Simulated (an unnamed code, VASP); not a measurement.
ScPt in VASP and in the unnamed code

The input INCAR:

```
SYSTEM = ScPt
  PREC = Accurate
  ENCUT = 500
  EDIFF = 1E-7
  ISMEAR = 0
  SIGMA = 0.1
  LREAL = .FALSE.
  LASPH = .TRUE.
  NELM = 120
  ALGO = Normal
  ISIF = 3
  LWAVE = .FALSE.
  LCHARG = .FALSE.
  GGA = PS
  IBRION = 2
  NSW = 100
  EDIFFG = -0.002
  GGA_COMPAT = .FALSE.
  NELMIN = 4
```

File KPOINTS:

```
Automatic mesh
0
G
  12 12 12
  0 0 0
```

Contents of POSCAR:

```
ScPt
1.0
    3.2894328500      0.0000000000      0.0000000000
    0.0000000000      3.2894328500      0.0000000000
    0.0000000000      0.0000000000      3.2894328500
Sc Pt
1 1
Direct
    0.5000000000      0.5000000000      0.5000000000
    0.0000000000      0.0000000000      0.0000000000
```

Input for the unnamed code:

```yaml
crystal:
  lattice:
    - [3.28943285, 0.0, 0.0]
    - [0.0, 3.28943285, 0.0]
    - [0.0, 0.0, 3.28943285]
  atoms:
    - { symbol: Sc, position: [0.5, 0.5, 0.5] }
    - { symbol: Pt, position: [0.0, 0.0, 0.0] }
basis:
  ecutwfc: 420
kpoints:
  mp_grid: { grid: [12, 12, 12] }
hamiltonian:
  xc: pbesol
  pseudopotentials: { kind: paw, paw: { folder: soft_1 } }
scf:
  occupations: { method: gaussian, width: 0.1 }
output:
  forces: true
  stress: true
  eigenvalues: true
relax:
  adjacent_minimum: "off"
  f_tol: 0.002
  max_steps: 80
  cell: { stress_tol: 0.02 }
```

Alike in both runs: task relaxation of cell and atoms; functional PBEsol; k mesh 12 × 12 × 12; occupations gaussian, width 0.1 eV; no spin polarisation.

|  | VASP | unnamed code |
| --- | --- | --- |
| version | VASP 6.6.1 | unnamed code |
| potentials or method | VASP PAW PBE potentials, release 64 (Sc_sv, Pt) | scalar-relativistic, plane waves, PAW |
| plane-wave cutoff (eV) | 500 | 420 |
| valence electrons in the cell | 21 | 29 |

VASP gave:

| Item | Value |
| --- | --- |
| gap on the k mesh at the Fermi level, each at its own relaxed structure (eV) | none |
| relaxed volume (Å³/atom) | 17.36 |
| relaxed length of the cell vector where the two differ most in proportion (Å) | 3.262 |

Which values does the unnamed code return?

gap on the k mesh at the Fermi level, each at its own relaxed structure (eV): none; relaxed volume (Å³/atom): 17.34; relaxed length of the cell vector where the two differ most in proportion (Å): 3.261.

VASP's potentials were made for PBE, not for PBEsol, and the unnamed code warns of the same on its side. A gap of «none» marks a metal or a gap that the smearing closes. VASP's potentials hold 21 valence electrons a cell and the unnamed code's 29, so a difference there can come from the potentials and not from the codes.

Spin-orbit coupling is off throughout.

Cost of the runs:

- unnamed code: 9.4 s of wall time on 2 threads of an Arm Neoverse V1, started by `dft run input.yaml --threads 2 --pin off --max-ram 5120MiB --backend cpu --events-out ev --progress --plain --runs-dir out`.

Each time is that of a single run on a shared host, so it is rough. The unnamed code's time covers its whole relaxation, of 5 steps. The unnamed code was a development build. These times show the scale of the cost.
